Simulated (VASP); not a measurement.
## GdSi2: single point with LDA

The system is GdSi2.

```
CELL_PARAMETERS angstrom
4.05931 0.00000 0.00000
-2.02965 3.51546 0.00000
0.00000 0.00000 4.07150
ATOMIC_POSITIONS crystal
Gd 0.00000 0.00000 0.00000
Si 0.66667 0.33333 0.50000
Si 0.33333 0.66667 0.50000
```

```json
{"Program": "VASP 6.6.1", "Task": "single point", "Functional": "LDA", "Potentials or basis": "VASP PAW PBE potentials, release 64 (Gd, Si)", "Cutoff": "520 eV", "k mesh": "8 × 8 × 7", "Occupations": "fermi-dirac, width 0.05 eV", "Spin": "collinear spin, ferromagnetic start", "Starting moments": "[7.0, 0.0, 0.0] μB", "Dipole correction": "no", "k mesh for the DOS": "12 × 12 × 11", "Occupations for the DOS": "tetrahedron", "Further INCAR settings": "ALGO = Normal; EDIFF = 1e-06; NBANDS = 24"}
```

```yaml
Net_moment: 6.60 μB per cell
Site_moments: Gd +6.64; Si -0.04 μB
Valence_electrons_inside_the_program's_atomic_spheres: Gd 15.24; Si 1.67
```

Levels at points of the mesh, in eV from the Fermi level:
Spin up:
```
           k point  band 14  band 15  band 16  band 17  band 18  band 19
(0.00, 0.00, 0.00)    -3.27    -1.93    -1.51    -0.79     1.49     1.49
(0.50, 0.00, 0.00)    -3.28    -2.57    -2.56     1.13     1.53     2.50
```
Spin down:
| k point | band 7 | band 8 | band 9 | band 10 | band 11 | band 12 | band 13 | band 14 |
| --- | --- | --- | --- | --- | --- | --- | --- | --- |
| (0.00, 0.00, 0.00) | -3.26 | -2.19 | -1.34 | -1.23 | 0.23 | 0.23 | 0.67 | 0.67 |
| (0.50, 0.00, 0.00) | -3.76 | -2.46 | -2.42 | -0.02 | 0.59 | 0.70 | 0.79 | 0.81 |

Wall time 5.9 min on 1 thread of Intel(R) Xeon(R) Platinum 8488C (Sapphire Rapids) (shared host), peak memory 0.36 GiB.

Caveat: spin-orbit coupling is left out, which moves the levels of the heavy elements; semilocal functionals describe open f shells poorly, which spoils levels, moments and volumes. The state reached can hang on the start; a lower one may exist.
